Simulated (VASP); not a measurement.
Ru, 2 atoms in the cell. Symmetry: P6_3/mmc, No. 194, hexagonal system. The conventional cell has a = 2.724 Å, b = 2.724 Å, c = 4.286 Å, α = 90.00°, β = 90.00°, γ = 120.00°. Ru (site symmetry -6m2) has 12 Ru at 2.66 to 2.72 Å within 3.5 Å. 

| Item | Value |
| --- | --- |
| Program | VASP 6.6.1 |
| Task | single point |
| Functional | PBE |
| Potentials or basis | VASP PAW PBE potentials, release 64 (Ru_pv) |
| Cutoff | 500 eV |
| k mesh | 7 × 7 × 4 |
| Occupations | fermi-dirac, width 0.1 eV |
| Spin | collinear spin, ferromagnetic start |
| Starting moments | [1.0, 1.0] μB |
| Dipole correction | no |
| Further INCAR settings | ALGO = Normal; EDIFF = 1e-06; NBANDS = 25 |

Potentials or basis: VASP PAW PBE potentials, release 64 (Ru_pv).

Command:

```console
$ cat potpaw_PBE.64/Ru_pv/POTCAR > POTCAR
$ mpirun -np 1 vasp_std > vasp.out
```

Hardware: 1 thread of Intel Xeon 8481C, with other jobs on the host.

Q: How long does it take, and how much memory?

A: It took 16 s on 1 thread of Intel Xeon 8481C, with other jobs on the host, peak memory 0.16 GiB. Counts: scf iterations 13, k points 24.
